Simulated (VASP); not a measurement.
# Mg3B (P-6m2) in VASP: single point with PBE

Aim: the single point of Mg3B with PBE.

Everything below comes from runs of VASP 6.6.1. Logs are shortened: lines on timing, memory, paths and dates and some standing lists are left out, and cuts for length are marked.

## (1) The cell of the first run

Symmetry: P-6m2, No. 187, hexagonal system. The conventional cell has a = 3.080 Å, b = 3.080 Å, c = 9.493 Å, α = 90.00°, β = 90.00°, γ = 120.00°. Within 4.0 Å of Mg (site symmetry -6m2) lie 12 Mg at 3.02 to 3.08 Å. Mg (site symmetry 3m) has 3 B at 2.91 Å and 9 Mg at 3.02 to 3.08 Å within 3.8 Å. Within 3.8 Å of B (site symmetry -6m2) lie 6 Mg at 2.91 Å and 6 B at 3.08 Å.

## (2) Single point, PBE (Ga replaced by B, lengths x 0.958, strained)

Input file INCAR:

```
PREC = Accurate ; ENCUT = 600
EDIFF = 1E-6 ; ISMEAR = 0
SIGMA = 0.1 ; LREAL = False
LASPH = True ; NELM = 120
ALGO = Normal ; ISIF = 2
LWAVE = False ; LCHARG = False
GGA = PE ; NBANDS = 12
GGA_COMPAT = False
```

Input file KPOINTS:

```
Automatic mesh
0
Gamma
  15 15 6
```

Input file POSCAR:

```
Mg3B
1.0
    3.0797027906      0.0000000000      0.0000000000
   -1.5398513953      2.6671008528      0.0000000000
    0.0000000000      0.0000000000      9.4931316385
Mg B
3 1
Direct
    0.6666666700      0.3333333300      0.0000000000
    0.0000000000      0.0000000000      0.7424660000
    0.0000000000      0.0000000000      0.2575340000
    0.6666666700      0.3333333300      0.5000000000
```

Potentials or basis: VASP PAW PBE potentials, release 64 (Mg, B).

Launch:

```sh
cat potpaw_PBE.64/Mg/POTCAR potpaw_PBE.64/B/POTCAR > POTCAR
mpirun -np 1 vasp_std > vasp.out
```

OUTCAR:

```text
PREC = Accurate
   ENCUT = 600
   EDIFF = 1E-6
   ISMEAR = 0
   LREAL = False
   LASPH = True
   NELM = 120
   ISIF = 2
   GGA = PE

 ion  position               nearest neighbor table
   1  0.667  0.333  0.000-   2 3.02   3 3.02   2 3.02   3 3.02   2 3.02   3 3.02
   2  0.000  0.000  0.742-   4 2.91   4 2.91   4 2.91   1 3.02   1 3.02   1 3.02
   3  0.000  0.000  0.258-   4 2.91   4 2.91   4 2.91   1 3.02   1 3.02   1 3.02
   4  0.667  0.333  0.500-   2 2.91   3 2.91   2 2.91   3 2.91   2 2.91   3 2.91

  LATTYP: Found a hexagonal cell.
 ALAT       =     3.0797027906
 C/A-ratio  =     3.0824830459

  Lattice vectors:

 A1 = (   3.0797027906,   0.0000000000,   0.0000000000)
 A2 = (  -1.5398513953,   2.6671008528,   0.0000000000)
 A3 = (   0.0000000000,   0.0000000000,   9.4931316385)

Analysis of symmetry for initial positions (statically):
=====================================================================
 Subroutine PRICEL returns:
 Original cell was already a primitive cell.

 Routine SETGRP: Setting up the symmetry group for a
 hexagonal supercell.

 Subroutine GETGRP returns: Found 12 space group operations
 (whereof 12 operations were pure point group operations)
 out of a pool of 24 trial point group operations.

The static configuration has the point symmetry D_3h.

Analysis of symmetry for dynamics (positions and initial velocities):
=====================================================================
 Subroutine PRICEL returns:
 Original cell was already a primitive cell.

 Routine SETGRP: Setting up the symmetry group for a
 hexagonal supercell.

 Subroutine GETGRP returns: Found 12 space group operations
 (whereof 12 operations were pure point group operations)
 out of a pool of 24 trial point group operations.

The dynamic configuration has the point symmetry D_3h.

 Subroutine INISYM returns: Found 12 space group operations
 (whereof 12 operations are pure point group operations),
 and found     1 'primitive' translations

----------------------------------------------------------------------------------------

                                     Primitive cell

  volume of cell :      77.9754

  direct lattice vectors                    reciprocal lattice vectors
     3.079702791  0.000000000  0.000000000     0.324706658  0.187469476  0.000000000
    -1.539851395  2.667100853  0.000000000     0.000000000  0.374938953  0.000000000
     0.000000000  0.000000000  9.493131638     0.000000000  0.000000000  0.105339317

  length of vectors
     3.079702791  3.079702791  9.493131638     0.374938953  0.374938953  0.105339317

  position of ions in fractional coordinates (direct lattice)
     0.666666670  0.333333330  0.000000000
     0.000000000  0.000000000  0.742466000
     0.000000000  0.000000000  0.257534000
     0.666666670  0.333333330  0.500000000

  ion indices of the primitive-cell ions
   primitive index   ion index
                 1           1
                 2           2
                 3           3
                 4           4

----------------------------------------------------------------------------------------

 KPOINTS: Automatic mesh

Automatic generation of k-mesh.
 Grid dimensions read from file:
 generate k-points for:   15   15    6

 Generating k-lattice:

  Cartesian coordinates                     Fractional coordinates (reciprocal lattice)
     0.021647111  0.012497965  0.000000000     0.066666667 -0.000000000  0.000000000
     0.000000000  0.024995930  0.000000000     0.000000000  0.066666667  0.000000000
     0.000000000  0.000000000  0.017556553     0.000000000  0.000000000  0.166666667

  Length of vectors
     0.024995930  0.024995930  0.017556553

  Shift w.r.t. Gamma in fractional coordinates (k-lattice)
     0.000000000  0.000000000  0.000000000

 Subroutine IBZKPT returns following result:
 ===========================================

 Found    108 irreducible k-points:

 Following reciprocal coordinates:
            Coordinates               Weight
  0.000000  0.000000  0.000000      1.000000
  0.066667 -0.000000  0.000000      6.000000
  0.133333 -0.000000  0.000000      6.000000
  0.200000  0.000000  0.000000      6.000000
  0.266667 -0.000000  0.000000      6.000000
  0.333333 -0.000000  0.000000      6.000000
[... 16 lines left out ...]
  0.333333  0.200000  0.000000     12.000000
  0.400000  0.200000  0.000000      6.000000
 [... further k-points ...]
   k-points           NKPTS =    108   k-points in BZ     NKDIM =    108   number of bands    NBANDS=     12
   number of dos      NEDOS =    301   number of ions     NIONS =      4
   total plane-waves  NPLWV =  62720
   dimension x,y,z NGX =    28 NGY =   28 NGZ =   80
   dimension x,y,z NGXF=    56 NGYF=   56 NGZF=  160
   ions per type =               3   1
   NGX,Y,Z   is equivalent  to a cutoff of  15.11, 15.11, 14.01 a.u.
   NGXF,Y,Z  is equivalent  to a cutoff of  30.23, 30.23, 28.02 a.u.
 SYSTEM =  unknown system
   PREC   = accura    normal or accurate (medium, high low for compatibility)
   ISTART =      0    job   : 0-new  1-cont  2-samecut
   ICHARG =      2    charge: 1-file 2-atom 10-const
   ISPIN  =      1    spin polarized calculation?
   LNONCOLLINEAR =      F non collinear calculations
   LSORBIT =      F    spin-orbit coupling
   LASPH  =      T    aspherical Exc in radial PAW
   ENCUT  =  600.0 eV  44.10 Ry    6.64 a.u.   6.15  6.15 18.96*2*pi/ulx,y,z
   NELM   =    120;   NELMIN=  2; NELMDL= -5     # of ELM steps
   EDIFF  = 0.1E-05   stopping-criterion for ELM
   LREAL  =      F    real-space projection
[... 7 lines left out ...]
   TEBEG  =    0.0;   TEEND  =   0.0 temperature during run
   PSTRESS=    0.0 pullay stress
   NELECT =       9.0000    total number of electrons
   NUPDOWN=      -1.0000    fix difference up-down
   EMIN   =  10.00;   EMAX   =-10.00  energy-range for DOS
   EFERMI =   0.00;   METHOD = LEGACY
   ISMEAR =     0;   SIGMA  =   0.10  broadening in eV -4-tet -1-fermi 0-gaus
   EFERMI_NEDOS =   21; number of points for ismear=-14 and -15
   IALGO  =     38    algorithm
   IMIX   =      4    mixing-type and parameters
     AMIX     =   0.40;   BMIX     =  1.00
     AMIX_MAG =   1.60;   BMIX_MAG =  1.00
  volume/ion in A,a.u.               =      19.49       131.55
  Fermi-wavevector in a.u.,A,eV,Ry     =   0.797082  1.506267  8.644325  0.635340
  Thomas-Fermi vector in A             =   1.903730
   LORBIT       =      0    0 simple, 1 ext, 2 COOP (PROOUT), +10 PAW based schemes
   GGA     = PE    functional components
   LHFCALC =     F    Hartree Fock is set to
   AEXX    =    0.0000 exact exchange contribution
   IVDW    =     0    specifies the selected vdW correction
   LEPSILON=     F    determine dielectric tensor
   LRPA    =     F    only Hartree local field effects (RPA)
 non-spin polarized calculation
 Gauss-broadening in eV      SIGMA  =   0.10
  energy-cutoff  :      600.00
  volume of cell :       77.98
 maximum number of plane-waves:      2640
 NGX is ok and might be reduce to    28
   NGX = 13   NGY = 13   NGZ = 37

 number of electron       9.0000000 magnetization

 Free energy of the ion-electron system (eV)
  ---------------------------------------------------
  ext. energy  EPLUGINS =         0.00000000
  ---------------------------------------------------
  free energy    TOTEN  =        -8.13827978 eV

  energy without entropy =       -8.13112098  energy(sigma->0) =       -8.13470038

 E-fermi :   2.6767     XC(G=0):  -8.8635

 val. band max:        2.6718231803   @ k =   0.4667   0.0667   0.0000
 cond. band min:       2.6935359766   @ k =   0.2667   0.1333   0.3333
 fundamental gap:      0.0217127963
 Fermi energy:         2.6766919932

 k-point     1 :       0.0000    0.0000    0.0000
  band No.  band energies     occupation
      1      -5.4854      2.00000
      2      -3.8848      2.00000
      3      -3.1100      2.00000
      4       0.7991      2.00000
      5       1.5092      2.00000
      6       7.4656      0.00000
      7       7.4656      0.00000
      8       7.5691      0.00000
      9       9.1898      0.00000
     10      14.4929      0.00000
     11      14.4929      0.00000
     12      14.6979      0.00000

 k-point     2 :       0.0667   -0.0000    0.0000
  band No.  band energies     occupation
      1      -5.4024      2.00000
      2      -3.7956      2.00000
      3      -3.0185      2.00000
      4       0.8777      2.00000
      5       1.5964      2.00000
      6       7.1593      0.00000
      7       7.3795      0.00000
      8       7.6208      0.00000
      9       9.2574      0.00000
     10      12.8710      0.00000
     11      13.6401      0.00000
     12      13.7051      0.00000

 k-point     3 :       0.1333   -0.0000    0.0000
  band No.  band energies     occupation
      1      -5.1547      2.00000
      2      -3.5284      2.00000
      3      -2.7449      2.00000
      4       1.1120      2.00000
      5       1.8557      2.00000
      6       6.3385      0.00000
      7       7.1492      0.00000
      8       7.7591      0.00000
      9       9.4110      0.00000
     10      10.8267      0.00000
     11      11.7417      0.00000
     12      12.8247      0.00000
[... 286 lines left out ...]
 k-point    23 :       0.3333    0.2000    0.0000
  band No.  band energies     occupation
      1      -1.8588      2.00000
      2       0.3253      2.00000
      3       1.0729      2.00000
      4       1.3050      2.00000
      5       2.9113      0.00091
      6       3.5708      0.00000
      7       3.7013      0.00000
      8       4.7931      0.00000
      9       5.1204      0.00000
     10       6.3714      0.00000
     11       7.0290      0.00000
     12       8.0696      0.00000

 k-point    24 :       0.4000    0.2000    0.0000
  band No.  band energies     occupation
      1      -1.4446      2.00000
      2       0.5975      2.00000
      3       1.6068      2.00000
      4       1.6841      2.00000
      5       1.7609      2.00000
      6       3.1531      0.00000
      7       3.5657      0.00000
      8       4.7638      0.00000
      9       5.2074      0.00000
     10       6.6659      0.00000
     11       6.9366      0.00000
     12       7.7585      0.00000

 [... further k-points ...]
[... 5 lines left out ...]
  --------------------------------------------------------------------------------------
  -------------------------------------------------------------------------------------
  Total       -0.3587559     -0.3587559     -3.6285968      0.0000000      0.0000000     -0.0000000
  in kB       -7.3714319     -7.3714319    -74.5575353      0.0000000      0.0000000     -0.0000000
  external PRESSURE =     -29.7667997 kB  Pullay stress =       0.0000000 kB

 VOLUME and BASIS-vectors are now :
 -----------------------------------------------------------------------------
  energy-cutoff  :      600.00
  volume of cell :       77.98
      direct lattice vectors                 reciprocal lattice vectors
     3.079702791  0.000000000  0.000000000     0.324706658  0.187469476  0.000000000
    -1.539851395  2.667100853  0.000000000     0.000000000  0.374938953  0.000000000
     0.000000000  0.000000000  9.493131638     0.000000000  0.000000000  0.105339317

 POSITION                                       TOTAL-FORCE (eV/Angst)
 -----------------------------------------------------------------------------------
      1.53985      0.88903      0.00000         0.000000      0.000000      0.000000
      0.00000      0.00000      7.04833         0.000000     -0.000000     -1.514609
      0.00000      0.00000      2.44480         0.000000     -0.000000      1.514609
      1.53985      0.88903      4.74657        -0.000000      0.000000      0.000000
 -----------------------------------------------------------------------------------
    total drift:                               -0.000001      0.000001      0.000000

  FREE ENERGIE OF THE ION-ELECTRON SYSTEM (eV)
  ---------------------------------------------------
  free  energy   TOTEN  =        -8.1382797848 eV

  energy  without entropy=       -8.1311209778  energy(sigma->0) =       -8.13470038
```

Wall time 2.2 min (1 thread of Intel Xeon 8481C, shared host); peak memory 0.32 GiB.

What came out:

| Property | Result |
| --- | --- |
| Free energy | -8.1383 eV |
| Pressure | -3.0 GPa |
| Largest force | 1.515 eV/Å |
| Band gap on the k mesh | zero (an odd number of electrons rules out a gap without spin polarisation) |

Forces in eV/Å, atoms in the order of the input:
```
Mg   0.000  0.000  0.000
Mg   0.000  0.000 -1.515
Mg   0.000  0.000  1.515
B    0.000  0.000  0.000
```

Stress tensor (GPa, compression positive):
```
-0.74  0.00  0.00
 0.00 -0.74  0.00
 0.00  0.00 -7.46
```

Levels at points of the mesh, in eV from the Fermi level:
| k point | band 3 | band 4 | band 5 | band 6 | band 7 | band 8 |
| --- | --- | --- | --- | --- | --- | --- |
| (0.00, 0.00, 0.00) | -5.79 | -1.88 | -1.17 | 4.79 | 4.79 | 4.89 |
| (0.00, 0.00, 0.50) | -4.51 | -3.89 | 1.42 | 2.18 | 4.79 | 4.79 |

Caveat: the cell differs from its parent crystal (Ga replaced by B, lengths x 0.958, strained); the stress differs along the axes, from -7 to -1 GPa; forces of over 1 eV/Å act on the atoms, so gaps and moduli don't describe the material at rest.

The gap in the log of VASP goes by the Fermi energy; the results here count the filled bands.